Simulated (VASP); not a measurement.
# Eu (Im-3m) in VASP: single point with PBEsol

Aim: the single point of Eu with PBEsol.

All numbers are computed with VASP 6.6.1; they aren't measurements. Logs are shortened: lines on timing, memory, paths and dates and some standing lists are left out, and cuts for length are marked.

## Step 1: The cell of the first run

It takes space group Im-3m (No. 229, cubic). Conventional cell: a = 4.606 Å, b = 4.606 Å, c = 4.606 Å, α = 90.00°, β = 90.00°, γ = 90.00°. Eu (site symmetry m-3m) has 14 Eu at 3.99 to 4.61 Å within 5.2 Å.

## Step 2: Single point, PBEsol, collinear spin, ferromagnetic start

File INCAR:

```
SYSTEM = Eu
PREC = Accurate
ENCUT = 600
EDIFF = 1E-6
ISMEAR = -1
SIGMA = 0.05
LREAL = .False.
LASPH = .True.
NELM = 200
ALGO = Normal
ISIF = 2
LWAVE = .False.
LCHARG = .False.
ISPIN = 2
MAGMOM = 7
LORBIT = 11
LMAXMIX = 6
GGA = PS
NBANDS = 18
GGA_COMPAT = .False.
```

File KPOINTS:

```
regular mesh
0
Gamma
  7 7 7
  0 0 0
```

File POSCAR:

```
Eu
1.0
   -2.3030000000      2.3030000000      2.3030000000
    2.3030000000     -2.3030000000      2.3030000000
    2.3030000000      2.3030000000     -2.3030000000
Eu
1
Direct
    0.0000000000      0.0000000000      0.0000000000
```

Potentials or basis: VASP PAW PBE potentials, release 64 (Eu).

On the command line:

```sh
cat potpaw_PBE.64/Eu/POTCAR > POTCAR
mpirun -np 1 vasp_std > vasp.out
```

OUTCAR:

```text
SYSTEM = Eu
   PREC = Accurate
   ENCUT = 600
   EDIFF = 1E-6
   ISMEAR = -1
   LREAL = .False.
   LASPH = .True.
   NELM = 200
   ISIF = 2
   ISPIN = 2
   LORBIT = 11
   GGA = PS

 ion  position               nearest neighbor table
   1  0.000  0.000  0.000-

  LATTYP: Found a body centered cubic cell.
 ALAT       =     4.6060000000

  Lattice vectors:

 A1 = (  -2.3030000000,   2.3030000000,   2.3030000000)
 A2 = (   2.3030000000,  -2.3030000000,   2.3030000000)
 A3 = (   2.3030000000,   2.3030000000,  -2.3030000000)

Analysis of symmetry for initial positions (statically):
=====================================================================
 Subroutine PRICEL returns:
 Original cell was already a primitive cell.

 Routine SETGRP: Setting up the symmetry group for a
 body centered cubic supercell.

 Subroutine GETGRP returns: Found 48 space group operations
 (whereof 48 operations were pure point group operations)
 out of a pool of 48 trial point group operations.

The static configuration has the point symmetry O_h .

Analysis of symmetry for dynamics (positions and initial velocities):
=====================================================================
 Subroutine PRICEL returns:
 Original cell was already a primitive cell.

 Routine SETGRP: Setting up the symmetry group for a
 body centered cubic supercell.

 Subroutine GETGRP returns: Found 48 space group operations
 (whereof 48 operations were pure point group operations)
 out of a pool of 48 trial point group operations.

The dynamic configuration has the point symmetry O_h .

Analysis of structural, dynamic, and magnetic symmetry:
=====================================================================
 Subroutine PRICEL returns:
 Original cell was already a primitive cell.

 Routine SETGRP: Setting up the symmetry group for a
 body centered cubic supercell.

 Subroutine GETGRP returns: Found 48 space group operations
 (whereof 48 operations were pure point group operations)
 out of a pool of 48 trial point group operations.

The overall configuration has the point symmetry O_h .

 Subroutine INISYM returns: Found 48 space group operations
 (whereof 48 operations are pure point group operations),
 and found     1 'primitive' translations

----------------------------------------------------------------------------------------

                                     Primitive cell

  volume of cell :      48.8587

  direct lattice vectors                    reciprocal lattice vectors
    -2.303000000  2.303000000  2.303000000     0.000000000  0.217108120  0.217108120
     2.303000000 -2.303000000  2.303000000     0.217108120  0.000000000  0.217108120
     2.303000000  2.303000000 -2.303000000     0.217108120  0.217108120  0.000000000

  length of vectors
     3.988913010  3.988913010  3.988913010     0.307037248  0.307037248  0.307037248

  position of ions in fractional coordinates (direct lattice)
     0.000000000  0.000000000  0.000000000

  ion indices of the primitive-cell ions
   primitive index   ion index
                 1           1

----------------------------------------------------------------------------------------

 KPOINTS: regular mesh

Automatic generation of k-mesh.
 Grid dimensions read from file:
 generate k-points for:    7    7    7

 Generating k-lattice:

  Cartesian coordinates                     Fractional coordinates (reciprocal lattice)
     0.000000000  0.031015446  0.031015446     0.142857143  0.000000000  0.000000000
     0.031015446  0.000000000  0.031015446     0.000000000  0.142857143  0.000000000
     0.031015446  0.031015446  0.000000000     0.000000000  0.000000000  0.142857143

  Length of vectors
     0.043862464  0.043862464  0.043862464

  Shift w.r.t. Gamma in fractional coordinates (k-lattice)
     0.000000000  0.000000000  0.000000000

 Subroutine IBZKPT returns following result:
 ===========================================

 Found     20 irreducible k-points:

 Following reciprocal coordinates:
            Coordinates               Weight
  0.000000  0.000000  0.000000      1.000000
  0.142857  0.000000  0.000000     12.000000
  0.285714  0.000000  0.000000     12.000000
  0.428571  0.000000  0.000000     12.000000
  0.142857  0.142857  0.000000     24.000000
  0.285714  0.142857  0.000000     48.000000
[... 12 lines left out ...]
 -0.428571 -0.428571  0.285714      8.000000
 -0.428571  0.428571  0.428571      6.000000
   k-points           NKPTS =     20   k-points in BZ     NKDIM =     20   number of bands    NBANDS=     18
   number of dos      NEDOS =    301   number of ions     NIONS =      1
   total plane-waves  NPLWV =  32768
   dimension x,y,z NGX =    32 NGY =   32 NGZ =   32
   dimension x,y,z NGXF=    64 NGYF=   64 NGZF=   64
   ions per type =               1
   NGX,Y,Z   is equivalent  to a cutoff of  13.34, 13.34, 13.34 a.u.
   NGXF,Y,Z  is equivalent  to a cutoff of  26.67, 26.67, 26.67 a.u.
 SYSTEM =  Eu
   PREC   = accura    normal or accurate (medium, high low for compatibility)
   ISTART =      0    job   : 0-new  1-cont  2-samecut
   ICHARG =      2    charge: 1-file 2-atom 10-const
   ISPIN  =      2    spin polarized calculation?
   LNONCOLLINEAR =      F non collinear calculations
   LSORBIT =      F    spin-orbit coupling
   LASPH  =      T    aspherical Exc in radial PAW
   ENCUT  =  600.0 eV  44.10 Ry    6.64 a.u.   7.97  7.97  7.97*2*pi/ulx,y,z
   NELM   =    200;   NELMIN=  2; NELMDL= -5     # of ELM steps
   EDIFF  = 0.1E-05   stopping-criterion for ELM
   LREAL  =      F    real-space projection
   EDIFFG = 0.1E-04   stopping-criterion for IOM
   NSW    =      0    number of steps for IOM
   IBRION =     -1    ionic relax: 0-MD 1-quasi-New 2-CG
   NFREE  =      0    steps in history (QN), initial steepest desc. (CG)
   ISIF   =      2    stress and relaxation
   ISYM   =      2    0-nonsym 1-usesym 2-fastsym
   POTIM  = 0.5000    time-step for ionic-motion
   TEBEG  =    0.0;   TEEND  =   0.0 temperature during run
   PSTRESS=    0.0 pullay stress
   NELECT =      17.0000    total number of electrons
   NUPDOWN=      -1.0000    fix difference up-down
   EMIN   =  10.00;   EMAX   =-10.00  energy-range for DOS
   EFERMI =   0.00;   METHOD = LEGACY
   ISMEAR =    -1;   SIGMA  =   0.05  broadening in eV -4-tet -1-fermi 0-gaus
   EFERMI_NEDOS =   21; number of points for ismear=-14 and -15
   IALGO  =     38    algorithm
   IMIX   =      4    mixing-type and parameters
     AMIX     =   0.40;   BMIX     =  1.00
     AMIX_MAG =   1.60;   BMIX_MAG =  1.00
  volume/ion in A,a.u.               =      48.86       329.71
  Fermi-wavevector in a.u.,A,eV,Ry     =   1.151447  2.175919 18.039008  1.325830
  Thomas-Fermi vector in A             =   2.288104
   LORBIT       =     11    0 simple, 1 ext, 2 COOP (PROOUT), +10 PAW based schemes
   GGA     = PS    functional components
   LHFCALC =     F    Hartree Fock is set to
   AEXX    =    0.0000 exact exchange contribution
   IVDW    =     0    specifies the selected vdW correction
   LEPSILON=     F    determine dielectric tensor
   LRPA    =     F    only Hartree local field effects (RPA)
 spin polarized calculation
  energy-cutoff  :      600.00
  volume of cell :       48.86
 maximum number of plane-waves:      1647
   NGX = 15   NGY = 15   NGZ = 15

 number of electron      17.0000002 magnetization       7.4484065

 Free energy of the ion-electron system (eV)
  ---------------------------------------------------
  ext. energy  EPLUGINS =         0.00000000
  ---------------------------------------------------
  free energy    TOTEN  =       -11.56829830 eV

  energy without entropy =      -11.55263984  energy(sigma->0) =      -11.56046907

 E-fermi :   1.4676     XC(G=0):  -8.3516

 val. band max:        1.4514373831   @ k =   0.2857   0.2857   0.1429
 cond. band min:       1.4781780345   @ k =   0.2857   0.2857   0.0000
 fundamental gap:      0.0267406514
 Fermi energy:         1.4676172674

 spin component 1

 k-point     1 :       0.0000    0.0000    0.0000
  band No.  band energies     occupation
      1     -40.2987      1.00000
      2     -18.9470      1.00000
      3     -18.9470      1.00000
      4     -18.9470      1.00000
      5      -2.7433      1.00000
      6       0.9638      0.99996
[... 10 lines left out ...]
     17       4.5981      0.00000
     18      10.2161      0.00000

 k-point     2 :       0.1429    0.0000    0.0000
  band No.  band energies     occupation
      1     -40.2953      1.00000
      2     -18.9999      1.00000
      3     -18.9644      1.00000
      4     -18.9470      1.00000
      5      -2.3470      1.00000
      6       0.9621      0.99996
[... 10 lines left out ...]
     17       4.6240      0.00000
     18      10.4624      0.00000

 k-point     3 :       0.2857    0.0000    0.0000
  band No.  band energies     occupation
      1     -40.2878      1.00000
      2     -19.1157      1.00000
      3     -19.0032      1.00000
      4     -18.9470      1.00000
      5      -1.3192      1.00000
      6       0.9625      0.99996
[... 10 lines left out ...]
     17       4.7754      0.00000
     18       9.4293      0.00000

 k-point     4 :       0.4286    0.0000    0.0000
  band No.  band energies     occupation
      1     -40.2818      1.00000
      2     -19.2059      1.00000
      3     -19.0340      1.00000
      4     -18.9470      1.00000
      5      -0.3100      1.00000
      6       0.9624      0.99996
[... 290 lines left out ...]
      3     -19.0976      1.00000
      4     -19.0693      1.00000
      5       0.6018      1.00000
      6       0.8336      1.00000
[... 10 lines left out ...]
     17       5.8372      0.00000
     18       7.7497      0.00000

 k-point    19 :      -0.4286   -0.4286    0.2857
  band No.  band energies     occupation
      1     -40.2708      1.00000
      2     -19.1462      1.00000
      3     -19.1462      1.00000
      4     -19.0778      1.00000
      5       0.7685      1.00000
      6       0.7685      1.00000
[... 10 lines left out ...]
     17       6.6375      0.00000
     18       7.1594      0.00000

 k-point    20 :      -0.4286    0.4286    0.4286
  band No.  band energies     occupation
      1     -40.2685      1.00000
      2     -19.1411      1.00000
      3     -19.1324      1.00000
      4     -19.1324      1.00000
      5       0.6364      1.00000
      6       0.6537      1.00000
[... 10 lines left out ...]
     17       5.8495      0.00000
     18       7.2115      0.00000
 Fermi energy:         1.4676172674

 spin component 2

 k-point     1 :       0.0000    0.0000    0.0000
  band No.  band energies     occupation
      1     -37.1652      1.00000
      2     -16.5870      1.00000
      3     -16.5870      1.00000
      4     -16.5870      1.00000
      5      -1.9282      1.00000
      6       4.1222      0.00000
[... 10 lines left out ...]
     17       5.9574      0.00000
     18      11.2972      0.00000

 k-point     2 :       0.1429    0.0000    0.0000
  band No.  band energies     occupation
      1     -37.1608      1.00000
      2     -16.6552      1.00000
      3     -16.6089      1.00000
      4     -16.5871      1.00000
      5      -1.5171      1.00000
      6       3.7800      0.00000
[... 10 lines left out ...]
     17       6.0422      0.00000
     18      11.5577      0.00000

 k-point     3 :       0.2857    0.0000    0.0000
  band No.  band energies     occupation
      1     -37.1509      1.00000
      2     -16.8035      1.00000
      3     -16.6576      1.00000
      4     -16.5874      1.00000
      5      -0.4649      1.00000
      6       3.0265      0.00000
[... 10 lines left out ...]
     17       6.3314      0.00000
     18      10.7418      0.00000

 k-point     4 :       0.4286    0.0000    0.0000
  band No.  band energies     occupation
      1     -37.1430      1.00000
      2     -16.9178      1.00000
      3     -16.6962      1.00000
      4     -16.5877      1.00000
      5       0.5387      1.00000
      6       2.6841      0.00000
[... 291 lines left out ...]
      4     -16.7420      1.00000
      5       1.5308      0.22025
      6       1.9778      0.00004
[... 10 lines left out ...]
     17       7.1828      0.00000
     18       9.0104      0.00000

 k-point    19 :      -0.4286   -0.4286    0.2857
  band No.  band energies     occupation
      1     -37.1286      1.00000
      2     -16.8391      1.00000
      3     -16.8391      1.00000
      4     -16.7521      1.00000
      5       1.7503      0.00349
      6       1.7503      0.00349
[... 10 lines left out ...]
     17       7.9257      0.00000
     18       8.4237      0.00000

 k-point    20 :      -0.4286    0.4286    0.4286
  band No.  band energies     occupation
      1     -37.1256      1.00000
      2     -16.8325      1.00000
      3     -16.8208      1.00000
      4     -16.8208      1.00000
      5       1.5347      0.20727
      6       1.5907      0.07856
[... 10 lines left out ...]
     17       7.1632      0.00000
     18       8.4647      0.00000

------------------------ aborting loop because EDIFF is reached ----------------------------------------

  FORCE on cell =-STRESS in cart. coord.  units (eV):
  Direction    XX          YY          ZZ          XY          YZ          ZX
  --------------------------------------------------------------------------------------
  -------------------------------------------------------------------------------------
  Total       -0.8243007     -0.8243007     -0.8243007     -0.0000000      0.0000000      0.0000000
  in kB      -27.0305221    -27.0305221    -27.0305221     -0.0000000      0.0000000      0.0000000
  external PRESSURE =     -27.0305221 kB  Pullay stress =       0.0000000 kB

 VOLUME and BASIS-vectors are now :
 -----------------------------------------------------------------------------
  energy-cutoff  :      600.00
  volume of cell :       48.86
      direct lattice vectors                 reciprocal lattice vectors
    -2.303000000  2.303000000  2.303000000     0.000000000  0.217108120  0.217108120
     2.303000000 -2.303000000  2.303000000     0.217108120  0.000000000  0.217108120
     2.303000000  2.303000000 -2.303000000     0.217108120  0.217108120  0.000000000

 POSITION                                       TOTAL-FORCE (eV/Angst)
 -----------------------------------------------------------------------------------
      0.00000      0.00000      0.00000         0.000000      0.000000      0.000000
 -----------------------------------------------------------------------------------
    total drift:                                0.000000      0.000000     -0.000000

  FREE ENERGIE OF THE ION-ELECTRON SYSTEM (eV)
  ---------------------------------------------------
  free  energy   TOTEN  =       -11.5682983003 eV

  energy  without entropy=      -11.5526398355  energy(sigma->0) =      -11.56046907

 total charge

# of ion       s       p       d       f       tot
--------------------------------------------------
    1        2.075   5.691   0.236   6.678  14.681

 magnetization (x)

# of ion       s       p       d       f       tot
--------------------------------------------------
    1       -0.002  -0.084   0.137   6.677   6.728
```

Wall time 52 s (1 thread of Intel Xeon 8481C, shared host); peak memory 0.22 GiB.

Results:

| Property | Result |
| --- | --- |
| Free energy | -11.5683 eV |
| Pressure | -2.7 GPa |
| Net moment | 7.45 μB per cell |
| Site moments | Eu +6.73 μB |
| Valence electrons inside the program's atomic spheres | Eu 14.68 |

Levels at points of the mesh, in eV from the Fermi level:
Spin up:
```csv
k point,band 9,band 10,band 11,band 12,band 13,band 14,band 15,band 16
"(0.00, 0.00, 0.00)",-0.38,-0.38,-0.38,-0.34,1.64,1.64,1.64,3.13
```
Spin down:
| k point | band 3 | band 4 | band 5 | band 6 | band 7 | band 8 |
| --- | --- | --- | --- | --- | --- | --- |
| (0.00, 0.00, 0.00) | -18.05 | -18.05 | -3.40 | 2.65 | 2.65 | 2.65 |

Caveat: the PAW data sets were made with another functional, which shifts forces and pressure a little; spin-orbit coupling is left out, which moves the levels of the heavy elements; semilocal functionals describe open f shells poorly, which spoils levels, moments and volumes.
